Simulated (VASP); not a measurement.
# Cr (Im-3m) in VASP: single point with PBE

Aim: the single point of Cr with PBE.

Program: VASP 6.6.1. These are calculated values, not measurements. Logs are shortened: lines on timing, memory, paths and dates and some standing lists are left out, and cuts for length are marked.

## Step 1: The cell of the first run

It takes space group Im-3m (No. 229, cubic). The conventional cell has a = 2.848 Å, b = 2.848 Å, c = 2.848 Å, α = 90.00°, β = 90.00°, γ = 90.00°. Within 3.3 Å of Cr (site symmetry m-3m) lie 14 Cr at 2.47 to 2.85 Å.

## Step 2: Single point, PBE

INCAR reads:

```
SYSTEM = Cr
PREC = Accurate
ENCUT = 500
EDIFF = 1E-6
ISMEAR = 0
SIGMA = 0.1
LREAL = .False.
LASPH = .True.
NELM = 120
ALGO = Normal
ISIF = 2
LWAVE = .False.
LCHARG = .False.
GGA = PE
NBANDS = 12
GGA_COMPAT = .False.
```

KPOINTS reads:

```
Automatic mesh
0
Gamma
  20 20 20
  0 0 0
```

POSCAR reads:

```
Cr
1.0
   -1.4238877458      1.4238877458      1.4238877458
    1.4238877458     -1.4238877458      1.4238877458
    1.4238877458      1.4238877458     -1.4238877458
Cr
1
Direct
    0.0000000000      0.0000000000      0.0000000000
```

Potentials or basis: VASP PAW PBE potentials, release 64 (Cr_pv).

Run with:

```sh
cat potpaw_PBE.64/Cr_pv/POTCAR > POTCAR
mpirun -np 1 vasp_std > vasp.out
```

OUTCAR:

```text
SYSTEM = Cr
   PREC = Accurate
   ENCUT = 500
   EDIFF = 1E-6
   ISMEAR = 0
   LREAL = .False.
   LASPH = .True.
   NELM = 120
   ISIF = 2
   GGA = PE

 ion  position               nearest neighbor table
   1  0.000  0.000  0.000-

  LATTYP: Found a body centered cubic cell.
 ALAT       =     2.8477754916

  Lattice vectors:

 A1 = (  -1.4238877458,   1.4238877458,   1.4238877458)
 A2 = (   1.4238877458,  -1.4238877458,   1.4238877458)
 A3 = (   1.4238877458,   1.4238877458,  -1.4238877458)

Analysis of symmetry for initial positions (statically):
=====================================================================
 Subroutine PRICEL returns:
 Original cell was already a primitive cell.

 Routine SETGRP: Setting up the symmetry group for a
 body centered cubic supercell.

 Subroutine GETGRP returns: Found 48 space group operations
[... 9 lines left out ...]

 Routine SETGRP: Setting up the symmetry group for a
 body centered cubic supercell.

 Subroutine GETGRP returns: Found 48 space group operations
[... 11 lines left out ...]
                                     Primitive cell

  volume of cell :      11.5475

  direct lattice vectors                    reciprocal lattice vectors
    -1.423887746  1.423887746  1.423887746     0.000000000  0.351151277  0.351151277
     1.423887746 -1.423887746  1.423887746     0.351151277  0.000000000  0.351151277
     1.423887746  1.423887746 -1.423887746     0.351151277  0.351151277  0.000000000

  length of vectors
     2.466245920  2.466245920  2.466245920     0.496602898  0.496602898  0.496602898

  position of ions in fractional coordinates (direct lattice)
     0.000000000  0.000000000  0.000000000

  ion indices of the primitive-cell ions
   primitive index   ion index
                 1           1

----------------------------------------------------------------------------------------

 KPOINTS: Automatic mesh

Automatic generation of k-mesh.
 Grid dimensions read from file:
 generate k-points for:   20   20   20

 Generating k-lattice:

  Cartesian coordinates                     Fractional coordinates (reciprocal lattice)
     0.000000000  0.017557564  0.017557564     0.050000000  0.000000000  0.000000000
     0.017557564  0.000000000  0.017557564     0.000000000  0.050000000  0.000000000
     0.017557564  0.017557564  0.000000000     0.000000000  0.000000000  0.050000000

  Length of vectors
     0.024830145  0.024830145  0.024830145

  Shift w.r.t. Gamma in fractional coordinates (k-lattice)
     0.000000000  0.000000000  0.000000000

 Subroutine IBZKPT returns following result:
 ===========================================

 Found    256 irreducible k-points:

 Following reciprocal coordinates:
            Coordinates               Weight
  0.000000  0.000000  0.000000      1.000000
  0.050000  0.000000  0.000000     12.000000
  0.100000  0.000000  0.000000     12.000000
  0.150000  0.000000  0.000000     12.000000
  0.200000  0.000000  0.000000     12.000000
  0.250000  0.000000  0.000000     12.000000
[... 16 lines left out ...]
  0.200000  0.100000  0.000000     48.000000
  0.250000  0.100000 -0.000000     48.000000
 [... further k-points ...]
   k-points           NKPTS =    256   k-points in BZ     NKDIM =    256   number of bands    NBANDS=     12
   number of dos      NEDOS =    301   number of ions     NIONS =      1
   total plane-waves  NPLWV =   5832
   dimension x,y,z NGX =    18 NGY =   18 NGZ =   18
   dimension x,y,z NGXF=    36 NGYF=   36 NGZF=   36
   ions per type =               1
   NGX,Y,Z   is equivalent  to a cutoff of  12.13, 12.13, 12.13 a.u.
   NGXF,Y,Z  is equivalent  to a cutoff of  24.27, 24.27, 24.27 a.u.
 SYSTEM =  Cr
   PREC   = accura    normal or accurate (medium, high low for compatibility)
   ISTART =      0    job   : 0-new  1-cont  2-samecut
   ICHARG =      2    charge: 1-file 2-atom 10-const
   ISPIN  =      1    spin polarized calculation?
   LNONCOLLINEAR =      F non collinear calculations
   LSORBIT =      F    spin-orbit coupling
   LASPH  =      T    aspherical Exc in radial PAW
   ENCUT  =  500.0 eV  36.75 Ry    6.06 a.u.   4.50  4.50  4.50*2*pi/ulx,y,z
   NELM   =    120;   NELMIN=  2; NELMDL= -5     # of ELM steps
   EDIFF  = 0.1E-05   stopping-criterion for ELM
   LREAL  =      F    real-space projection
   EDIFFG = 0.1E-04   stopping-criterion for IOM
   NSW    =      0    number of steps for IOM
   IBRION =     -1    ionic relax: 0-MD 1-quasi-New 2-CG
   NFREE  =      0    steps in history (QN), initial steepest desc. (CG)
   ISIF   =      2    stress and relaxation
   ISYM   =      2    0-nonsym 1-usesym 2-fastsym
   POTIM  = 0.5000    time-step for ionic-motion
   TEBEG  =    0.0;   TEEND  =   0.0 temperature during run
   PSTRESS=    0.0 pullay stress
   NELECT =      12.0000    total number of electrons
   NUPDOWN=      -1.0000    fix difference up-down
   EMIN   =  10.00;   EMAX   =-10.00  energy-range for DOS
   EFERMI =   0.00;   METHOD = LEGACY
   ISMEAR =     0;   SIGMA  =   0.10  broadening in eV -4-tet -1-fermi 0-gaus
   EFERMI_NEDOS =   21; number of points for ismear=-14 and -15
   IALGO  =     38    algorithm
   IMIX   =      4    mixing-type and parameters
     AMIX     =   0.40;   BMIX     =  1.00
     AMIX_MAG =   1.60;   BMIX_MAG =  1.00
  volume/ion in A,a.u.               =      11.55        77.93
  Fermi-wavevector in a.u.,A,eV,Ry     =   1.658210  3.133562 37.411395  2.749660
  Thomas-Fermi vector in A             =   2.745830
   LORBIT       =      0    0 simple, 1 ext, 2 COOP (PROOUT), +10 PAW based schemes
   GGA     = PE    functional components
   LHFCALC =     F    Hartree Fock is set to
   AEXX    =    0.0000 exact exchange contribution
   IVDW    =     0    specifies the selected vdW correction
   LEPSILON=     F    determine dielectric tensor
   LRPA    =     F    only Hartree local field effects (RPA)
 non-spin polarized calculation
 Gauss-broadening in eV      SIGMA  =   0.10
  energy-cutoff  :      500.00
  volume of cell :       11.55
 maximum number of plane-waves:       321
 NGX is ok and might be reduce to    18
   NGX =  9   NGY =  9   NGZ =  9

 number of electron      11.9999994 magnetization

 Free energy of the ion-electron system (eV)
  ---------------------------------------------------
  ext. energy  EPLUGINS =         0.00000000
  ---------------------------------------------------
  free energy    TOTEN  =        -9.51855456 eV

  energy without entropy =       -9.51511454  energy(sigma->0) =       -9.51683455

 E-fermi :  10.9953     XC(G=0): -13.6758

 val. band max:       10.9890854633   @ k =   0.4500   0.1000  -0.0000
 cond. band min:      11.0054722171   @ k =  -0.1500   0.2000   0.1000
 fundamental gap:      0.0163867538
 Fermi energy:        10.9953197697

 k-point     1 :       0.0000    0.0000    0.0000
  band No.  band energies     occupation
      1     -31.7483      2.00000
      2     -31.7483      2.00000
      3     -31.7483      2.00000
      4       3.1189      2.00000
      5      10.0657      2.00000
      6      10.0657      2.00000
      7      10.0657      2.00000
      8      12.1204      0.00000
      9      12.1204      0.00000
     10      18.0842      0.00000
     11      33.2814      0.00000
     12      33.2814      0.00000

 k-point     2 :       0.0500    0.0000    0.0000
  band No.  band energies     occupation
      1     -31.7718      2.00000
      2     -31.7555      2.00000
      3     -31.7484      2.00000
      4       3.2292      2.00000
      5      10.0229      2.00000
      6      10.0591      2.00000
      7      10.1403      2.00000
      8      12.0714      0.00000
      9      12.1233      0.00000
     10      18.0842      0.00000
     11      33.0214      0.00000
     12      33.2528      0.00000

 k-point     3 :       0.1000    0.0000    0.0000
  band No.  band energies     occupation
      1     -31.8394      2.00000
      2     -31.7762      2.00000
      3     -31.7487      2.00000
      4       3.5525      2.00000
      5       9.9003      2.00000
      6      10.0293      2.00000
      7      10.3600      2.00000
      8      11.9509      0.00000
      9      12.1332      0.00000
     10      18.0842      0.00000
     11      32.2739      0.00000
     12      33.0967      0.00000

 k-point     4 :       0.1500    0.0000    0.0000
  band No.  band energies     occupation
      1     -31.9442      2.00000
      2     -31.8085      2.00000
      3     -31.7494      2.00000
      4       4.0646      2.00000
      5       9.7142      2.00000
      6       9.9544      2.00000
      7      10.7128      1.99994
      8      11.8258      0.00000
      9      12.1529      0.00000
     10      18.0841      0.00000
     11      31.0979      0.00000
     12      32.6641      0.00000

 k-point     5 :       0.2000    0.0000    0.0000
  band No.  band energies     occupation
      1     -32.0745      2.00000
      2     -31.8491      2.00000
      3     -31.7502      2.00000
      4       4.7177      2.00000
      5       9.4875      2.00000
      6       9.8361      2.00000
      7      11.1779      0.00981
      8      11.7652      0.00000
      9      12.1851      0.00000
     10      18.0839      0.00000
     11      29.5705      0.00000
     12      31.9158      0.00000
[... 228 lines left out ...]
      1     -32.0007      2.00000
      2     -31.8079      2.00000
      3     -31.7704      2.00000
      4       4.3611      2.00000
      5       9.6914      2.00000
      6       9.7778      2.00000
      7      10.9740      1.23724
      8      11.7177      0.00000
      9      12.2167      0.00000
     10      18.0840      0.00000
     11      30.7806      0.00000
     12      31.9073      0.00000

 k-point    22 :       0.1500    0.1000    0.0000
  band No.  band energies     occupation
      1     -32.1176      2.00000
      2     -31.8470      2.00000
      3     -31.7772      2.00000
      4       4.9979      2.00000
      5       9.4878      2.00000
      6       9.6179      2.00000
      7      11.4676      0.00000
      8      11.6434      0.00000
      9      12.2864      0.00000
     10      18.0838      0.00000
     11      29.5237      0.00000
     12      30.9305      0.00000

 k-point    23 :       0.2000    0.1000    0.0000
  band No.  band energies     occupation
      1     -32.2435      2.00000
      2     -31.8964      2.00000
      3     -31.7806      2.00000
      4       5.6944      2.00000
      5       9.2466      2.00000
      6       9.5021      2.00000
      7      11.6517      0.00000
      8      12.0488      0.00000
      9      12.3684      0.00000
     10      18.0836      0.00000
     11      27.8854      0.00000
     12      30.0054      0.00000

 k-point    24 :       0.2500    0.1000   -0.0000
  band No.  band energies     occupation
      1     -32.3667      2.00000
      2     -31.9476      2.00000
      3     -31.7829      2.00000
      4       6.3096      2.00000
      5       9.0172      2.00000
      6       9.5378      2.00000
      7      11.7442      0.00000
      8      12.3987      0.00000
      9      12.7345      0.00000
     10      18.0831      0.00000
     11      26.0611      0.00000
     12      29.1720      0.00000

 [... further k-points ...]
[... 5 lines left out ...]
  --------------------------------------------------------------------------------------
  -------------------------------------------------------------------------------------
  Total       -0.0915338     -0.0915338     -0.0915338      0.0000000     -0.0000000      0.0000000
  in kB      -12.7000378    -12.7000378    -12.7000378      0.0000000     -0.0000000      0.0000000
  external PRESSURE =     -12.7000378 kB  Pullay stress =       0.0000000 kB

 VOLUME and BASIS-vectors are now :
 -----------------------------------------------------------------------------
  energy-cutoff  :      500.00
  volume of cell :       11.55
      direct lattice vectors                 reciprocal lattice vectors
    -1.423887746  1.423887746  1.423887746     0.000000000  0.351151277  0.351151277
     1.423887746 -1.423887746  1.423887746     0.351151277  0.000000000  0.351151277
     1.423887746  1.423887746 -1.423887746     0.351151277  0.351151277  0.000000000

 POSITION                                       TOTAL-FORCE (eV/Angst)
 -----------------------------------------------------------------------------------
      0.00000      0.00000      0.00000         0.000000     -0.000000      0.000000
 -----------------------------------------------------------------------------------
    total drift:                                0.000000      0.000000      0.000000

  FREE ENERGIE OF THE ION-ELECTRON SYSTEM (eV)
  ---------------------------------------------------
  free  energy   TOTEN  =        -9.5185545633 eV

  energy  without entropy=       -9.5151145378  energy(sigma->0) =       -9.51683455
```

Run time: 36 s. Hardware: 1 thread of Intel Xeon 8259CL, shared host; peak memory 0.14 GiB.

What came out:

| Property | Result |
| --- | --- |
| Free energy | -9.5186 eV |
| Pressure | -1.3 GPa |
| Band gap on the k mesh | zero (band 6 reaches 13.42 eV, above the bottom of band 7 at 10.07 eV) |

Levels at points of the mesh, in eV from the Fermi level:
| k point | band 4 | band 5 | band 6 | band 7 | band 8 | band 9 |
| --- | --- | --- | --- | --- | --- | --- |
| (0.00, 0.00, 0.00) | -7.88 | -0.93 | -0.93 | -0.93 | 1.13 | 1.13 |
| (0.50, 0.00, 0.00) | -4.45 | -2.48 | 1.10 | 1.12 | 1.46 | 2.82 |
| (0.50, 0.50, 0.50) | -4.33 | -4.33 | 2.43 | 2.43 | 2.43 | 7.09 |

Caveat: the run has no spin polarisation. Spin polarisation is off, so any magnetic state and its effect on volume and gap are missing.
